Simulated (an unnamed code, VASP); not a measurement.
## Two plane-wave programs on SnTe

INCAR

```
  ALGO = Normal
  EDIFF = 1E-6
  ENCUT = 520
  ISIF = 2
  ISMEAR = 0
  LASPH = True
  LCHARG = False
  LREAL = False
  LWAVE = False
  NBANDS = 17
  NELM = 100
  PREC = Accurate
  SIGMA = 0.15
```

The input KPOINTS:

```
k-points
0
Gamma
  12 12 12
```

POSCAR

```
SnTe
1.0
    3.6118475000      0.0000000000      0.0000000000
    0.0000000000      3.9047000000      0.0000000000
    0.0000000000      0.0000000000      3.9047000000
Sn Te
1 1
Direct
    0.0000000000      0.0000000000      0.0000000000
    0.5000000000      0.5000000000      0.5000000000
```

Input for the unnamed code:

```yaml
crystal:
  lattice:
    - [3.6118475, 0.0, 0.0]
    - [0.0, 3.9047, 0.0]
    - [0.0, 0.0, 3.9047]
  atoms:
    - { symbol: Sn, position: [0.0, 0.0, 0.0] }
    - { symbol: Te, position: [0.5, 0.5, 0.5] }
basis:
  ecutwfc: 420
kpoints:
  mp_grid: { grid: [12, 12, 12] }
hamiltonian:
  xc: lda
scf:
  occupations: { method: gaussian, width: 0.15 }
output:
  forces: true
  stress: true
  eigenvalues: true
```

Change from the starting cell: strain -0.0750 x Voigt [1, 0, 0, 0, 0, 0], atoms carried along.

Alike in both runs: task single point; functional LDA; k mesh 12 × 12 × 12; occupations gaussian, width 0.15 eV; no spin polarisation.

|  | VASP | unnamed code |
| --- | --- | --- |
| version | VASP 6.6.1 | unnamed code |
| potentials or method | VASP PAW LDA potentials, release 64 (Sn_d, Te) | scalar-relativistic, plane waves, PAW |
| plane-wave cutoff (eV) | 520 | 420 |
| valence electrons in the cell | 20 | 30 |

VASP gave:

| Property | Result |
| --- | --- |
| gap on the k mesh at the Fermi level (eV) | none |
| pressure (GPa) | -0.9 |
| traceless stress, the component that is largest in VASP (GPa) | 1.20 |

What did the unnamed code give for the same quantities?

gap on the k mesh at the Fermi level (eV): none; pressure (GPa): -0.9; traceless stress, the component that is largest in VASP (GPa): 1.18.

LDA's correlation is that of Perdew and Zunger in VASP and of Perdew and Wang (1992) in the unnamed code. A gap of «none» marks a metal or a gap that the smearing closes. VASP's potentials hold 20 valence electrons a cell and the unnamed code's 30, so a difference there can come from the potentials and not from the codes.

Neither program's run includes spin-orbit coupling.
